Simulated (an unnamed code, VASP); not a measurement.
One calculation of GaAs, two programs

```
CELL_PARAMETERS angstrom
-0.02239 2.81606 2.81606
2.81606 -0.02239 2.81606
2.81606 2.81606 -0.02239
ATOMIC_POSITIONS crystal
Ga 0.99946 0.99946 0.99946
As 0.25054 0.25054 0.25054
```

Change from the starting cell: strained cell.

Alike in both runs: functional r2SCAN; k mesh 9 × 9 × 9; occupations gaussian, width 0.02 eV; no spin polarisation.

The unnamed code relaxed the structure, and its values are those at the end. VASP's run is a single point on that final structure, the one shown.

|  | VASP | unnamed code |
| --- | --- | --- |
| version | VASP 6.6.1 | unnamed code |
| potentials or method | VASP PAW PBE potentials, release 64 (Ga_d, As), cutoff 550 eV | scalar-relativistic, plane waves, PAW |
| valence electrons in the cell | 18 | 28 |

```tsv
	VASP	unnamed code	unnamed code less VASP
gap on the k mesh at the Fermi level (eV)	0.93	0.95	+0.019
least direct gap on the mesh (eV)	0.93	0.95	+0.019
pressure (GPa)	0.6	0.5	-0.11
```

VASP's potentials were made for PBE, not for r2SCAN. With one functional, cell and mesh, what is left measures potentials, basis and numerics. VASP's potentials hold 18 valence electrons a cell and the unnamed code's 28, so a difference there can come from the potentials and not from the codes. The unnamed code's warnings: stress scf threshold loose.

Run times:

- unnamed code: 17 s of wall time on 4 threads of an Arm Neoverse N1, started by `dft run input.yaml --threads 4 --pin off --max-ram 8192MiB --backend cpu --events-out ev --progress --plain --runs-dir out`.

Each run was timed once on a host shared with other jobs, which can slow it. The unnamed code's time covers its whole relaxation, of 2 steps. The unnamed code was a development build. These times show the scale of the cost.
